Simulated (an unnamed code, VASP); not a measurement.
## One calculation of Si4N5, two programs

```
Si N
1.0
     2.83023    0.00000    0.00000
    -1.41512    2.45106    0.00000
     0.00000    0.00000   12.20803
Si N
4 5
Cartesian
  0.0000 1.6340 2.8563
  0.0000 1.6340 9.3517
  0.0000 0.0000 6.1040
  0.0000 0.0000 0.0000
  1.4151 0.8170 3.7085
  1.4151 0.8170 11.0216
  1.4151 0.8170 8.4996
  1.4151 0.8170 1.1864
  0.0000 1.6340 6.1040
```

Change from the starting cell: species swapped into the Mn5Sb4 type (P-6m2, No. 187).

Alike in both runs: functional PBE; k mesh 18 × 18 × 4; occupations gaussian, width 0.1 eV; no spin polarisation.

The unnamed code relaxed the structure, and its values are those at the end. VASP's run is a single point on that final structure, the one shown.

|  | VASP | unnamed code |
| --- | --- | --- |
| version | VASP 6.6.1 | unnamed code |
| potentials or method | VASP PAW PBE potentials, release 64 (Si, N) | scalar-relativistic, plane waves, PAW |
| plane-wave cutoff (eV) | 520 | 420 |
| valence electrons in the cell | 41 | 41 |

VASP gave:

```
gap on the k mesh at the Fermi level (eV) : none
pressure (GPa)                            : 0.0
rms of the force components (eV/Å)        : 0.008
```

**Question.** Estimate the unnamed code's values.

**Answer.** gap on the k mesh at the Fermi level (eV): none; pressure (GPa): 0.0; rms of the force components (eV/Å): 0.000.

A gap of «none» marks a metal or a gap that the smearing closes. The functional is the same, so the differences come from potentials, cutoffs and numerics.

Run times:

|  | unnamed code | VASP |
| --- | --- | --- |
| wall time | 239 s | not given |
| run on | 1 thread | 1 core |
| processor | Intel Xeon Platinum 8488C (Sapphire Rapids) | Intel Xeon Platinum 8259CL (Skylake/Cascade Lake) |
| launch command | `dft run input.yaml --threads 1 --pin off --max-ram 2560MiB --backend cpu --events-out ev --progress --plain --runs-dir out` | `mpirun -np 1 vasp_std > vasp.out` |

Each time is that of a single run on a host shared with other jobs, which can slow it. The unnamed code's time covers its whole relaxation, of 6 steps. The unnamed code was a development build. These times show the scale of the cost.
